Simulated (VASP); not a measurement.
# HgTe (F-43m) in VASP: single point with PBE

Aim: the single point of HgTe with PBE.

Everything below comes from runs of VASP 6.6.1. Logs are shortened: lines on timing, memory, paths and dates and some standing lists are left out, and cuts for length are marked.

## 1. The cell of the first run

Symmetry: F-43m, No. 216, cubic system. The conventional cell has a = 6.578 Å, b = 6.578 Å, c = 6.578 Å, α = 90.00°, β = 90.00°, γ = 90.00°. Within 3.8 Å of Hg (site symmetry -43m) lie 4 Te at 2.85 Å. Te (site symmetry -43m) has 4 Hg at 2.85 Å within 3.8 Å.

## 2. Single point, PBE, non-collinear spin, zero start, spin-orbit coupling

File INCAR:

```
PREC     = Accurate       # precision mode
ENCUT    = 500            # plane-wave cutoff, eV
EDIFF    = 1E-6           # SCF threshold, eV
ISMEAR   = -1             # smearing method
SIGMA    = 0.02           # smearing width, eV
LREAL    = F              # projectors in reciprocal space
LASPH    = T              # aspherical terms in the spheres
NELM     = 200            # most SCF steps
ALGO     = Normal         # electronic algorithm
ISIF     = 2              # what is computed and relaxed
LWAVE    = F              # write WAVECAR
LCHARG   = F              # write CHGCAR
MAGMOM   = 0 0 0 0 0 0    # initial moments
LORBIT   = 11             # projections on sites
LSORBIT  = T              # spin-orbit coupling
GGA_COMPAT= F            
LORBMOM  = T            
GGA      = PE             # functional
NBANDS   = 30             # bands
```

File KPOINTS:

```
regular mesh
0
Gamma
  4 4 4
```

File POSCAR:

```
HgTe
1.0
    0.0000000000      3.2891972858      3.2891972858
    3.2891972858      0.0000000000      3.2891972858
    3.2891972858      3.2891972858      0.0000000000
Hg Te
1 1
Direct
    0.0000000000      0.0000000000      0.0000000000
    0.2500000000      0.2500000000      0.2500000000
```

Potentials or basis: VASP PAW PBE potentials, release 64 (Hg, Te).

On the command line:

```sh
$ cat potpaw_PBE.64/Hg/POTCAR potpaw_PBE.64/Te/POTCAR > POTCAR
$ mpirun -np 1 vasp_ncl > vasp.out
```

OUTCAR:

```text
PREC = Accurate
   ENCUT = 500
   EDIFF = 1E-6
   ISMEAR = -1
   LREAL = F
   LASPH = T
   NELM = 200
   ISIF = 2
   LORBIT = 11
   LSORBIT = T
   GGA = PE

 ion  position               nearest neighbor table
   1  0.000  0.000  0.000-   2 2.85   2 2.85   2 2.85   2 2.85
   2  0.250  0.250  0.250-   1 2.85   1 2.85   1 2.85   1 2.85

  LATTYP: Found a face centered cubic cell.
 ALAT       =     6.5783945716

  Lattice vectors:

 A1 = (   0.0000000000,   3.2891972858,   3.2891972858)
 A2 = (   3.2891972858,   0.0000000000,   3.2891972858)
 A3 = (   3.2891972858,   3.2891972858,   0.0000000000)

Analysis of symmetry for initial positions (statically):
=====================================================================
 Subroutine PRICEL returns:
 Original cell was already a primitive cell.

 Routine SETGRP: Setting up the symmetry group for a
 face centered cubic supercell.

 Subroutine GETGRP returns: Found 24 space group operations
 (whereof 24 operations were pure point group operations)
 out of a pool of 48 trial point group operations.

The static configuration has the point symmetry T_d .

Analysis of symmetry for dynamics (positions and initial velocities):
=====================================================================
 Subroutine PRICEL returns:
 Original cell was already a primitive cell.

 Routine SETGRP: Setting up the symmetry group for a
 face centered cubic supercell.

 Subroutine GETGRP returns: Found 24 space group operations
 (whereof 24 operations were pure point group operations)
 out of a pool of 48 trial point group operations.

The dynamic configuration has the point symmetry T_d .

Analysis of structural, dynamic, and magnetic symmetry:
=====================================================================
 Subroutine PRICEL returns:
 Original cell was already a primitive cell.

 Routine SETGRP: Setting up the symmetry group for a
 face centered cubic supercell.

 Subroutine GETGRP returns: Found 24 space group operations
 (whereof 24 operations were pure point group operations)
 out of a pool of 48 trial point group operations.

The overall configuration has the point symmetry T_d .

 Subroutine INISYM returns: Found 24 space group operations
 (whereof 24 operations are pure point group operations),
 and found     1 'primitive' translations

----------------------------------------------------------------------------------------

                                     Primitive cell

  volume of cell :      71.1705

  direct lattice vectors                    reciprocal lattice vectors
     0.000000000  3.289197286  3.289197286    -0.152012773  0.152012773  0.152012773
     3.289197286  0.000000000  3.289197286     0.152012773 -0.152012773  0.152012773
     3.289197286  3.289197286  0.000000000     0.152012773  0.152012773 -0.152012773

  length of vectors
     4.651627411  4.651627411  4.651627411     0.263293846  0.263293846  0.263293846

  position of ions in fractional coordinates (direct lattice)
     0.000000000  0.000000000  0.000000000
     0.250000000  0.250000000  0.250000000

  ion indices of the primitive-cell ions
   primitive index   ion index
                 1           1
                 2           2

----------------------------------------------------------------------------------------

 KPOINTS: regular mesh

Automatic generation of k-mesh.
 Grid dimensions read from file:
 generate k-points for:    4    4    4

 Generating k-lattice:

  Cartesian coordinates                     Fractional coordinates (reciprocal lattice)
[... 80 lines left out ...]
   NGX = 17   NGY = 17   NGZ = 17

 number of electron      18.0000001 magnetization       0.0000000      0.0000000      0.0000000

 number of electron      18.0000001 magnetization      -0.0000000     -0.0000000     -0.0000000

 number of electron      18.0000001 magnetization       0.0000000      0.0000000     -0.0000000

 number of electron      18.0000001 magnetization       0.0000000     -0.0000000     -0.0000000

 Free energy of the ion-electron system (eV)
  ---------------------------------------------------
  ext. energy  EPLUGINS =         0.00000000
  ---------------------------------------------------
  free energy    TOTEN  =        -3.95670980 eV

  energy without entropy =       -3.95584337  energy(sigma->0) =       -3.95627658

 E-fermi :   2.8306     XC(G=0):  -8.4889

 val. band max:        2.8305573767   @ k =   0.0000   0.0000   0.0000
 cond. band min:       2.8305574108   @ k =   0.0000   0.0000   0.0000
 fundamental gap:      0.0000000341
 Fermi energy:         2.8305573938

 k-point     1 :       0.0000    0.0000    0.0000
  band No.  band energies     occupation
      1      -9.0374      1.00000
      2      -9.0374      1.00000
      3      -5.3642      1.00000
      4      -5.3642      1.00000
      5      -5.3642      1.00000
      6      -5.3642      1.00000
[... 319 lines left out ...]
     29      13.2570      0.00000
     30      13.4565      0.00000

------------------------ aborting loop because EDIFF is reached ----------------------------------------

  FORCE on cell =-STRESS in cart. coord.  units (eV):
  Direction    XX          YY          ZZ          XY          YZ          ZX
  --------------------------------------------------------------------------------------
  -------------------------------------------------------------------------------------
  Total        0.6440829      0.6440829      0.6440829      0.0000000      0.0000000      0.0000000
  in kB       14.4994845     14.4994845     14.4994845      0.0000000      0.0000000      0.0000000
  external PRESSURE =      14.4994845 kB  Pullay stress =       0.0000000 kB

 VOLUME and BASIS-vectors are now :
 -----------------------------------------------------------------------------
  energy-cutoff  :      500.00
  volume of cell :       71.17
      direct lattice vectors                 reciprocal lattice vectors
     0.000000000  3.289197286  3.289197286    -0.152012773  0.152012773  0.152012773
     3.289197286  0.000000000  3.289197286     0.152012773 -0.152012773  0.152012773
     3.289197286  3.289197286  0.000000000     0.152012773  0.152012773 -0.152012773

 POSITION                                       TOTAL-FORCE (eV/Angst)
 -----------------------------------------------------------------------------------
      0.00000      0.00000      0.00000         0.000000      0.000000      0.000000
      1.64460      1.64460      1.64460        -0.000000     -0.000000     -0.000000
 -----------------------------------------------------------------------------------
    total drift:                                0.000000      0.000000      0.000000

  FREE ENERGIE OF THE ION-ELECTRON SYSTEM (eV)
  ---------------------------------------------------
  free  energy   TOTEN  =        -3.9567097992 eV

  energy  without entropy=       -3.9558433652  energy(sigma->0) =       -3.95627658

 orbital moment (x)

 # of ion     p       d       tot
 ----------------------------------------
  1        -0.000   0.000   0.000
  2        -0.000  -0.000  -0.000
 ----------------------------------------
           -0.000   0.000   0.000

 orbital moment (y)

 # of ion     p       d       tot
 ----------------------------------------
  1         0.000   0.000   0.000
  2        -0.000   0.000  -0.000
 ----------------------------------------
           -0.000   0.000   0.000

 orbital moment (z)

 # of ion     p       d       tot
 ----------------------------------------
  1         0.000   0.000   0.000
  2         0.000   0.000   0.000
 ----------------------------------------
            0.000   0.000   0.000

 Spin-Orbit-Coupling matrix elements

 Ion:    1  E_soc:     -0.5792740
 l=   1
     0.0000000    -0.0298574    -0.0298574
    -0.0298574     0.0000000    -0.0298574
    -0.0298574    -0.0298574     0.0000000
 l=   2
     0.0000000    -0.0131307     0.0000000    -0.0131307    -0.0535576
    -0.0131307     0.0000000    -0.0401682    -0.0131307    -0.0133894
     0.0000000    -0.0401682     0.0000000    -0.0401682     0.0000000
    -0.0131307    -0.0131307    -0.0401682     0.0000000    -0.0133894
    -0.0535576    -0.0133894     0.0000000    -0.0133894     0.0000000
 l=   3
     0.0000000     0.0000000     0.0000000     0.0000000     0.0000000     0.0000000     0.0000000
     0.0000000     0.0000000     0.0000000     0.0000000     0.0000000     0.0000000     0.0000000
     0.0000000     0.0000000     0.0000000     0.0000000     0.0000000     0.0000000     0.0000000
     0.0000000     0.0000000     0.0000000     0.0000000     0.0000000     0.0000000     0.0000000
     0.0000000     0.0000000     0.0000000     0.0000000     0.0000000     0.0000000     0.0000000
     0.0000000     0.0000000     0.0000000     0.0000000     0.0000000     0.0000000     0.0000000
     0.0000000     0.0000000     0.0000000     0.0000000     0.0000000     0.0000000     0.0000000

 Ion:    2  E_soc:     -0.2228089
 l=   1
     0.0000000    -0.0370083    -0.0370083
    -0.0370083     0.0000000    -0.0370083
    -0.0370083    -0.0370083     0.0000000
 l=   2
     0.0000000    -0.0000534     0.0000000    -0.0000534    -0.0000731
    -0.0000534     0.0000000    -0.0000548    -0.0000534    -0.0000183
     0.0000000    -0.0000548     0.0000000    -0.0000548     0.0000000
    -0.0000534    -0.0000534    -0.0000548     0.0000000    -0.0000183
    -0.0000731    -0.0000183     0.0000000    -0.0000183     0.0000000
 l=   3
     0.0000000     0.0000000     0.0000000     0.0000000     0.0000000     0.0000000     0.0000000
     0.0000000     0.0000000     0.0000000     0.0000000     0.0000000     0.0000000     0.0000000
     0.0000000     0.0000000     0.0000000     0.0000000     0.0000000     0.0000000     0.0000000
     0.0000000     0.0000000     0.0000000     0.0000000     0.0000000     0.0000000     0.0000000
     0.0000000     0.0000000     0.0000000     0.0000000     0.0000000     0.0000000     0.0000000
     0.0000000     0.0000000     0.0000000     0.0000000     0.0000000     0.0000000     0.0000000
     0.0000000     0.0000000     0.0000000     0.0000000     0.0000000     0.0000000     0.0000000

 total charge

# of ion       s       p       d       tot
------------------------------------------
    1        0.740   0.391   9.361  10.492
    2        1.369   1.966   0.028   3.362
--------------------------------------------------
tot          2.109   2.357   9.389  13.855

 magnetization (x)

# of ion       s       p       d       tot
------------------------------------------
    1        0.000   0.000   0.000   0.000
    2        0.000  -0.000   0.000  -0.000
--------------------------------------------------
tot          0.000  -0.000   0.000   0.000

 magnetization (y)

# of ion       s       p       d       tot
------------------------------------------
    1        0.000   0.000  -0.000   0.000
    2        0.000   0.000  -0.000   0.000
--------------------------------------------------
tot          0.000   0.000  -0.000   0.000

 magnetization (z)

# of ion       s       p       d       tot
------------------------------------------
    1        0.000  -0.000  -0.000   0.000
    2       -0.000  -0.000  -0.000  -0.000
--------------------------------------------------
tot          0.000  -0.000  -0.000  -0.000
```

It took 51 s on 1 thread of Intel Xeon 8481C, shared host; peak memory 0.38 GiB.

Results:

```yaml
Free_energy: -3.9567 eV
Pressure: 1.4 GPa
Net_moment: 0.00 μB per cell
Valence_electrons_inside_the_program's_atomic_spheres: Hg 10.49; Te 3.36
```

Moments on the atoms (μB; x, y, z):
```
Hg  0.00 0.00 0.00
Te  0.00 0.00 0.00
```

Caveat: the k points lie up to 0.41 Å⁻¹ apart.
